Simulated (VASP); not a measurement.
# HgTe in VASP: notebook, part 2 of 2

VASP 6.6.1. The steps go on from the part before.

**3. Single point, LDA**

The input, INCAR:

```
SYSTEM = HgTe
PREC = Accurate ; ENCUT = 400
EDIFF = 1E-6 ; ISMEAR = -1
SIGMA = 0.05 ; LREAL = .False.
LASPH = .True. ; NELM = 120
ALGO = Normal ; ISIF = 2
LWAVE = .False. ; LCHARG = .False.
LDIPOL = .True. ; IDIPOL = 3
DIPOL = 0.5 0.5 0.500 ; GGA = CA
NBANDS = 26 ; EFIELD = -0.1
GGA_COMPAT = .False. ; NELMDL = -8
```

The input, KPOINTS:

```
Automatic mesh
0
Gamma
  6 6 1
  0 0 0
```

The input, POSCAR:

```
HgTe
1.0
    4.5807370000      0.0000000000      0.0000000000
   -3.5190043409      2.9325347248      0.0000000000
    0.0000000000      0.0000000000     18.4606992287
Hg Te
2 2
Direct
    0.0000000358      0.5000000358      0.4416715916
    0.5000001074      0.0000001074      0.6749852253
    0.0000000000      0.0000000000      0.3250147747
    0.5000000716      0.5000000716      0.5583284084
```

Potentials or basis: VASP PAW LDA potentials, release 64 (Hg, Te).

Launch:

```bash
cat potpaw_LDA.64/Hg/POTCAR potpaw_LDA.64/Te/POTCAR > POTCAR
mpirun -np 1 vasp_std > vasp.out
```

OUTCAR:

```text
SYSTEM = HgTe
   PREC = Accurate
   ENCUT = 400
   EDIFF = 1E-6
   ISMEAR = -1
   LREAL = .False.
   LASPH = .True.
   NELM = 120
   ISIF = 2
   GGA = CA
   NELMDL = -8

 ion  position               nearest neighbor table
   1  0.000  0.500  0.442-   4 3.14   3 3.14   4 3.14   3 3.14
   2  0.500  0.000  0.675-   4 3.14   4 3.14
   3  0.000  0.000  0.325-   1 3.14   1 3.14
   4  0.500  0.500  0.558-   1 3.14   2 3.14   1 3.14   2 3.14

  LATTYP: Found a base centered orthorhombic cell.
 ALAT       =     3.1188196728
 B/A-ratio  =     2.7620274271
 C/A-ratio  =     5.9191300445

  Lattice vectors:

 A1 = (   4.5807370000,   0.0000000000,   0.0000000000)
 A2 = (  -3.5190043409,   2.9325347248,   0.0000000000)
 A3 = (   0.0000000000,   0.0000000000,  18.4606992287)

Analysis of symmetry for initial positions (statically):
=====================================================================
 Subroutine PRICEL returns:
 Original cell was already a primitive cell.

 Routine SETGRP: Setting up the symmetry group for a
 base centered orthorhombic supercell.

 Subroutine GETGRP returns: Found  2 space group operations
 (whereof  2 operations were pure point group operations)
 out of a pool of  8 trial point group operations.

The static configuration has the point symmetry C_2 .

Analysis of symmetry for dynamics (positions and initial velocities):
=====================================================================
 An external electric field (EFIELD) may reduce the allowed symmetry operations
 Subroutine PRICEL returns:
 Original cell was already a primitive cell.

 Routine SETGRP: Setting up the symmetry group for a
 base centered orthorhombic supercell.

 Subroutine GETGRP returns: Found  2 space group operations
 (whereof  2 operations were pure point group operations)
 out of a pool of  8 trial point group operations.

The dynamic configuration has the point symmetry C_2 .

 Subroutine INISYM returns: Found  2 space group operations
 (whereof  2 operations are pure point group operations),
 and found     1 'primitive' translations

----------------------------------------------------------------------------------------

                                     Primitive cell

  volume of cell :     247.9857

  direct lattice vectors                    reciprocal lattice vectors
     4.580737000  0.000000000  0.000000000     0.218305482  0.261963800  0.000000000
    -3.519004341  2.932534725  0.000000000     0.000000000  0.341001930  0.000000000
     0.000000000  0.000000000 18.460699229     0.000000000  0.000000000  0.054169129

  length of vectors
     4.580737000  4.580737000 18.460699229     0.341001930  0.341001930  0.054169129

  position of ions in fractional coordinates (direct lattice)
     0.000000036  0.500000036  0.441671592
     0.500000107  0.000000107  0.674985225
     0.000000000  0.000000000  0.325014775
     0.500000072  0.500000072  0.558328408

  ion indices of the primitive-cell ions
   primitive index   ion index
                 1           1
                 2           2
                 3           3
                 4           4

----------------------------------------------------------------------------------------

 KPOINTS: Automatic mesh

Automatic generation of k-mesh.
[... 28 lines left out ...]
  0.500000 -0.000000  0.000000      1.000000
[... 12 lines left out ...]
 -0.333333  0.333333  0.000000      2.000000
  0.500000  0.500000  0.000000      1.000000
   k-points           NKPTS =     20   k-points in BZ     NKDIM =     20   number of bands    NBANDS=     26
   number of dos      NEDOS =    301   number of ions     NIONS =      4
   total plane-waves  NPLWV = 108000
   dimension x,y,z NGX =    30 NGY =   30 NGZ =  120
   dimension x,y,z NGXF=    60 NGYF=   60 NGZF=  240
   ions per type =               2   2
   NGX,Y,Z   is equivalent  to a cutoff of  10.89, 10.89, 10.81 a.u.
   NGXF,Y,Z  is equivalent  to a cutoff of  21.78, 21.78, 21.61 a.u.
 SYSTEM =  HgTe
   PREC   = accura    normal or accurate (medium, high low for compatibility)
   ISTART =      0    job   : 0-new  1-cont  2-samecut
   ICHARG =      2    charge: 1-file 2-atom 10-const
   ISPIN  =      1    spin polarized calculation?
   LNONCOLLINEAR =      F non collinear calculations
   LSORBIT =      F    spin-orbit coupling
   LASPH  =      T    aspherical Exc in radial PAW
   ENCUT  =  400.0 eV  29.40 Ry    5.42 a.u.   7.47  7.47 30.10*2*pi/ulx,y,z
   NELM   =    120;   NELMIN=  2; NELMDL= -8     # of ELM steps
   EDIFF  = 0.1E-05   stopping-criterion for ELM
   LREAL  =      F    real-space projection
   EDIFFG = 0.1E-04   stopping-criterion for IOM
   NSW    =      0    number of steps for IOM
   IBRION =     -1    ionic relax: 0-MD 1-quasi-New 2-CG
   NFREE  =      0    steps in history (QN), initial steepest desc. (CG)
   ISIF   =      2    stress and relaxation
   ISYM   =      2    0-nonsym 1-usesym 2-fastsym
   POTIM  = 0.5000    time-step for ionic-motion
   TEBEG  =    0.0;   TEEND  =   0.0 temperature during run
   PSTRESS=    0.0 pullay stress
   NELECT =      36.0000    total number of electrons
   NUPDOWN=      -1.0000    fix difference up-down
   EMIN   =  10.00;   EMAX   =-10.00  energy-range for DOS
   EFERMI =   0.00;   METHOD = LEGACY
   ISMEAR =    -1;   SIGMA  =   0.05  broadening in eV -4-tet -1-fermi 0-gaus
   EFERMI_NEDOS =   21; number of points for ismear=-14 and -15
   IALGO  =     38    algorithm
   IMIX   =      4    mixing-type and parameters
     AMIX     =   0.40;   BMIX     =  1.00
     AMIX_MAG =   1.60;   BMIX_MAG =  1.00
  volume/ion in A,a.u.               =      62.00       418.37
  Fermi-wavevector in a.u.,A,eV,Ry     =   0.860399  1.625919 10.072218  0.740287
  Thomas-Fermi vector in A             =   1.977898
   LORBIT       =      0    0 simple, 1 ext, 2 COOP (PROOUT), +10 PAW based schemes
   GGA     = CA    functional components
   LHFCALC =     F    Hartree Fock is set to
   AEXX    =    0.0000 exact exchange contribution
   IVDW    =     0    specifies the selected vdW correction
   LEPSILON=     F    determine dielectric tensor
   LRPA    =     F    only Hartree local field effects (RPA)
 non-spin polarized calculation
  energy-cutoff  :      400.00
  volume of cell :      247.99
 maximum number of plane-waves:      4531
 NGX is ok and might be reduce to    30

 dipolmoment           0.000000      0.000000      0.000005 electrons x Angstroem

 number of electron      35.9999994 magnetization

 dipolmoment           0.000000      0.000000     -0.096677 electrons x Angstroem

 Free energy of the ion-electron system (eV)
  ---------------------------------------------------
  ext. energy  EPLUGINS =         0.00000000
  ---------------------------------------------------
  free energy    TOTEN  =        -8.40296800 eV

  energy without entropy =       -8.37955337  energy(sigma->0) =       -8.39126069

 E-fermi :  -0.8368     XC(G=0):  -5.5249

 val. band max:       -0.8461245916   @ k =   0.3333  -0.0000   0.0000
 cond. band min:      -0.8292546168   @ k =  -0.3333   0.1667   0.0000
 fundamental gap:      0.0168699748
 Fermi energy:        -0.8368181819

 k-point     1 :       0.0000    0.0000    0.0000
  band No.  band energies     occupation
      1     -13.2150      2.00000
      2     -12.5355      2.00000
      3      -8.1069      2.00000
      4      -7.8534      2.00000
      5      -7.4842      2.00000
      6      -7.4358      2.00000
[... 569 lines left out ...]
     25       5.7428      0.00000
     26       5.9163      0.00000

------------------------ aborting loop because EDIFF is reached ----------------------------------------

 vacuum level on the upper side and lower side of the slab       (xc-potential included)         0.187        -0.350

  FORCE on cell =-STRESS in cart. coord.  units (eV):
  Direction    XX          YY          ZZ          XY          YZ          ZX
  --------------------------------------------------------------------------------------
  -------------------------------------------------------------------------------------
  Total       -3.4517072     -6.6456643     -2.4740353     -0.7914044      0.0000000      0.0000000
  in kB      -22.3006678    -42.9360724    -15.9841596     -5.1130774      0.0000000      0.0000000
  external PRESSURE =     -27.0736333 kB  Pullay stress =       0.0000000 kB

 VOLUME and BASIS-vectors are now :
 -----------------------------------------------------------------------------
  energy-cutoff  :      400.00
  volume of cell :      247.99
      direct lattice vectors                 reciprocal lattice vectors
     4.580737000  0.000000000  0.000000000     0.218305482  0.261963800  0.000000000
    -3.519004341  2.932534725  0.000000000     0.000000000  0.341001930  0.000000000
     0.000000000  0.000000000 18.460699229     0.000000000  0.000000000  0.054169129

 POSITION                                       TOTAL-FORCE (eV/Angst)
 -----------------------------------------------------------------------------------
     -1.75950      1.46627      8.15357        -0.000000      0.000000     -0.387828
      2.29037      0.00000     12.46070        -0.000000      0.000000     -0.063722
      0.00000      0.00000      6.00000         0.000000      0.000000      0.724438
      0.53087      1.46627     10.30713        -0.000000      0.000000     -0.272888
 -----------------------------------------------------------------------------------
    total drift:                               -0.000083     -0.000220     -0.000412

  FREE ENERGIE OF THE ION-ELECTRON SYSTEM (eV)
  ---------------------------------------------------
  free  energy   TOTEN  =        -8.4029680011 eV

  energy  without entropy=       -8.3795533712  energy(sigma->0) =       -8.39126069

 vacuum level on the upper side and lower side of the slab         4.446         3.961
```

stdout:

```text
POSCAR found type information on POSCAR HgTe
 POSCAR found :  2 types and       4 ions
 scaLAPACK will be used
 LDA part: xc-table for (Slater(with rela. corr.)+CA(PZ))
 , standard interpolation
 POSCAR, INCAR and KPOINTS ok, starting setup
 FFT: planning ... GRIDC
 FFT: planning ... GRID_SOFT
 FFT: planning ... GRID
 WAVECAR not read
 entering main loop
```

Run time: 2.8 min. Hardware: 1 thread of Intel Xeon 8481C, shared host; peak memory 0.3 GiB.

What came out:

- Free energy: -8.4030 eV
- Largest force: 0.724 eV/Å
- Band gap on the k mesh: zero (bands 18 and 19 overlap by 0.99 eV)

Forces on the atoms (eV/Å):
```
Hg   0.000  0.000 -0.388
Hg   0.000  0.000 -0.064
Te   0.000  0.000  0.724
Te   0.000  0.000 -0.273
```

Levels at points of the mesh, in eV from the Fermi level:
```tsv
k point	band 16	band 17	band 18	band 19	band 20	band 21
(0.00, 0.00, 0.00)	-1.68	-0.96	0.14	2.24	3.02	3.55
(0.50, 0.00, 0.00)	-1.77	-0.76	-0.62	0.36	0.88	2.08
(0.00, 0.50, 0.00)	-1.66	-0.82	-0.76	0.30	0.76	2.37
(0.50, 0.50, 0.00)	-2.73	-1.62	-0.29	2.16	2.88	3.34
```

Caveat: spin-orbit coupling is left out, which moves the levels of the heavy elements.

**4. Single point, LDA**

The input, INCAR:

```
  PREC = Accurate
  ENCUT = 400
  EDIFF = 1E-6
  ISMEAR = -1
  SIGMA = 0.05
  LREAL = F
  LASPH = T
  NELM = 120
  ALGO = Normal
  ISIF = 2
  LWAVE = F
  LCHARG = F
  LDIPOL = T
  IDIPOL = 3
  DIPOL = 0.5 0.5 0.500
  NBANDS = 26
  EFIELD = -0.2
  GGA_COMPAT = F
  NELMDL = -8
```

The input, KPOINTS:

```
Automatic mesh
0
Gamma
  6 6 1
```

POSCAR is that of step 3.

Potentials or basis: VASP PAW LDA potentials, release 64 (Hg, Te).

Launch:

```bash
cat potpaw_LDA.64/Hg/POTCAR potpaw_LDA.64/Te/POTCAR > POTCAR
mpirun -np 1 vasp_std > vasp.out
```

OUTCAR:

```text
PREC = Accurate
   ENCUT = 400
   EDIFF = 1E-6
   ISMEAR = -1
   LREAL = F
   LASPH = T
   NELM = 120
   ISIF = 2
   NELMDL = -8

 ion  position               nearest neighbor table
   1  0.000  0.500  0.442-   4 3.14   3 3.14   4 3.14   3 3.14
   2  0.500  0.000  0.675-   4 3.14   4 3.14
   3  0.000  0.000  0.325-   1 3.14   1 3.14
   4  0.500  0.500  0.558-   1 3.14   2 3.14   1 3.14   2 3.14

  LATTYP: Found a base centered orthorhombic cell.
 ALAT       =     3.1188196728
 B/A-ratio  =     2.7620274271
 C/A-ratio  =     5.9191300445

[... 777 lines left out ...]
  --------------------------------------------------------------------------------------
  -------------------------------------------------------------------------------------
  Total       -3.4236275     -6.6431304     -2.4780637     -0.8036527      0.0000000      0.0000000
  in kB      -22.1192510    -42.9197014    -16.0101861     -5.1922112      0.0000000      0.0000000
  external PRESSURE =     -27.0163795 kB  Pullay stress =       0.0000000 kB

 VOLUME and BASIS-vectors are now :
 -----------------------------------------------------------------------------
  energy-cutoff  :      400.00
  volume of cell :      247.99
      direct lattice vectors                 reciprocal lattice vectors
     4.580737000  0.000000000  0.000000000     0.218305482  0.261963800  0.000000000
    -3.519004341  2.932534725  0.000000000     0.000000000  0.341001930  0.000000000
     0.000000000  0.000000000 18.460699229     0.000000000  0.000000000  0.054169129

 POSITION                                       TOTAL-FORCE (eV/Angst)
 -----------------------------------------------------------------------------------
     -1.75950      1.46627      8.15357         0.000000      0.000000     -0.377907
      2.29037      0.00000     12.46070         0.000000      0.000000     -0.063380
      0.00000      0.00000      6.00000         0.000000      0.000000      0.716427
      0.53087      1.46627     10.30713         0.000000      0.000000     -0.275140
 -----------------------------------------------------------------------------------
    total drift:                               -0.000083     -0.000220     -0.000440

  FREE ENERGIE OF THE ION-ELECTRON SYSTEM (eV)
  ---------------------------------------------------
  free  energy   TOTEN  =        -8.4159947539 eV

  energy  without entropy=       -8.3924054937  energy(sigma->0) =       -8.40420012

 vacuum level on the upper side and lower side of the slab         5.025         3.663
```

stdout:

```text
POSCAR found type information on POSCAR HgTe
 POSCAR found :  2 types and       4 ions
 scaLAPACK will be used
 LDA part: xc-table for (Slater(with rela. corr.)+CA(PZ))
 , standard interpolation
 POSCAR, INCAR and KPOINTS ok, starting setup
 FFT: planning ... GRIDC
 FFT: planning ... GRID_SOFT
 FFT: planning ... GRID
 WAVECAR not read
 entering main loop
```

Run time: 2.3 min. Hardware: 1 thread of Intel Xeon 8481C, shared host; peak memory 0.3 GiB.

Results:

* Free energy: -8.4160 eV
* Largest force: 0.716 eV/Å
* Band gap on the k mesh: zero (bands 18 and 19 overlap by 1.00 eV)

Forces on the atoms (eV/Å):
```
Hg   0.000  0.000 -0.378
Hg   0.000  0.000 -0.063
Te   0.000  0.000  0.716
Te   0.000  0.000 -0.275
```

Caveat: spin-orbit coupling is left out, which moves the levels of the heavy elements.

**5. Single point, LDA**

The input, INCAR:

```
PREC = Accurate ; ENCUT = 400
EDIFF = 1E-6 ; ISMEAR = -1
SIGMA = 0.05 ; LREAL = False
LASPH = True ; NELM = 120
ALGO = Normal ; ISIF = 2
LWAVE = False ; LCHARG = False
LDIPOL = True ; IDIPOL = 3
DIPOL = 0.5 0.5 0.500 ; GGA = CA
NBANDS = 26 ; EFIELD = -0.3
GGA_COMPAT = False ; NELMDL = -8
```

The input, KPOINTS:

```
regular mesh
0
Gamma
  6 6 1
```

POSCAR is that of step 4.

Launch:

```bash
cat potpaw_LDA.64/Hg/POTCAR potpaw_LDA.64/Te/POTCAR > POTCAR
mpirun -np 1 vasp_std > vasp.out
```

Wall time 2.4 min (1 thread of Intel Xeon 8481C, shared host); peak memory 0.29 GiB.

The run converged. Its results:

```yaml
Free_energy: -8.4357 eV
Largest_force: 0.708 eV/Å
Band_gap_on_the_k_mesh: zero (bands 18 and 19 overlap by 1.00 eV)
```

Forces in eV/Å, atoms in the order of the input:
```
Hg   0.000  0.000 -0.368
Hg   0.000  0.000 -0.063
Te   0.000  0.000  0.708
Te   0.000  0.000 -0.277
```

Levels at points of the mesh, in eV from the Fermi level:
| k point | band 15 | band 16 | band 17 | band 18 | band 19 | band 20 | band 21 | band 22 |
| --- | --- | --- | --- | --- | --- | --- | --- | --- |
| (0.00, 0.00, 0.00) | -1.93 | -1.69 | -0.97 | 0.14 | 2.26 | 3.01 | 3.54 | 4.08 |
| (0.50, 0.00, 0.00) | -1.88 | -1.77 | -0.77 | -0.63 | 0.37 | 0.88 | 2.08 | 2.46 |
| (0.00, 0.50, 0.00) | -1.97 | -1.66 | -0.84 | -0.77 | 0.31 | 0.76 | 2.37 | 2.41 |
| (0.50, 0.50, 0.00) | -3.43 | -2.73 | -1.64 | -0.29 | 2.19 | 2.88 | 3.33 | 3.60 |

Caveat: spin-orbit coupling is left out, which moves the levels of the heavy elements.

**6. Summary**

| electric field (eV/Å) | gap on the mesh (eV) | largest force (eV/Å) |
| --- | --- | --- |
| - | none | 0.73 |
| -0.1 eV/Å | none | 0.72 |
| -0.2 eV/Å | none | 0.72 |
| -0.3 eV/Å | none | 0.71 |

Alike in all rows: task single point; level LDA; potentials or basis VASP PAW LDA potentials, release 64 (Hg, Te); no spin polarisation; cell as given; k mesh 6 × 6 × 1; cutoff (eV) 400; smearing fermi-dirac 0.05 eV.

Caveats: spin-orbit coupling is left out, which moves the levels of the heavy elements.

Absolute energies hang on the potentials; compare differences alone.

The gap in the log of VASP goes by the Fermi energy; the results here count the filled bands.